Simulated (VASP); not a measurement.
Here is a VASP 6.6.1 calculation.

Contents of INCAR:

```
SYSTEM = Te17Mo8
PREC = Accurate
ENCUT = 520
EDIFF = 1E-6
ISMEAR = 0
SIGMA = 0.01
LREAL = Auto
LASPH = .True.
NELM = 60
ALGO = Normal
ISIF = 2
LWAVE = .False.
LCHARG = .False.
GGA = PE
NBANDS = 125
NELECT = 216.0
```

File KPOINTS:

```
regular mesh
0
Gamma
  2 2 2
  0 0 0
```

Contents of POSCAR:

```
Te17Mo8
1.0
   -3.5566632816     -6.1603215093      0.0000000000
    7.1133265633      0.0000000001      0.0000000000
    0.0000000000      0.0000000000     15.3316105713
Te Mo
17 8
Direct
    0.1660641482      0.8361416352      0.6024002911
    0.1660609757      0.3294281114      0.6023992662
    0.6727634059      0.8361409297      0.6023957477
    0.6682954139      0.3339092667      0.6050869227
    0.3418439757      0.1705096613      0.1606175072
    0.3349575016      0.6670644761      0.1591726716
    0.8315027203      0.1705130725      0.1606180625
    0.8315025359      0.6601692654      0.1606198445
    0.3304778911      0.1648347842      0.3959333691
    0.3349518107      0.6670655377      0.3932468325
    0.8371898065      0.1648422161      0.3959361216
    0.8371891411      0.6715422590      0.3959364443
    0.1717467865      0.8304590888      0.8377129528
    0.1717447061      0.3408037054      0.8377184417
    0.6613977184      0.8304619633      0.8377139206
    0.6683043327      0.3339243004      0.8391612294
    0.0015025754      0.0003762690     -0.0008362800
    0.1667837673      0.8352332160      0.2768705198
    0.1667755198      0.3307231222      0.2768704175
    0.6712969128      0.8352460099      0.2768735543
    0.6682849941      0.3337358541      0.2845279537
    0.3319613780      0.1657395398      0.7214645154
    0.3349652339      0.6672319574      0.7138047786
    0.8364646335      0.1657366880      0.7214619975
    0.8364658003      0.6702561573      0.7214596294
```

Potentials or basis: VASP PAW PBE potentials, release 64 (Te, Mo_sv).

Launch:

```console
$ cat potpaw_PBE.64/Te/POTCAR potpaw_PBE.64/Mo_sv/POTCAR > POTCAR
$ mpirun -np 1 vasp_std > vasp.out
```

(1) Estimate the largest force.

Answers

(1) 0.026 eV/Å.

Caveat: the k points lie up to 0.51 Å⁻¹ apart; the cell carries a net charge on a neutralising background, which shifts energy and pressure; the cell differs from its parent crystal (with an interstitial atom, then relaxed in part).

Run time: the PBE single point behind this (25 atoms in its input) took 24 min of wall time on one MPI rank of Intel Xeon Platinum 8559C (Emerald Rapids). The host was shared with other jobs, which can slow a run.
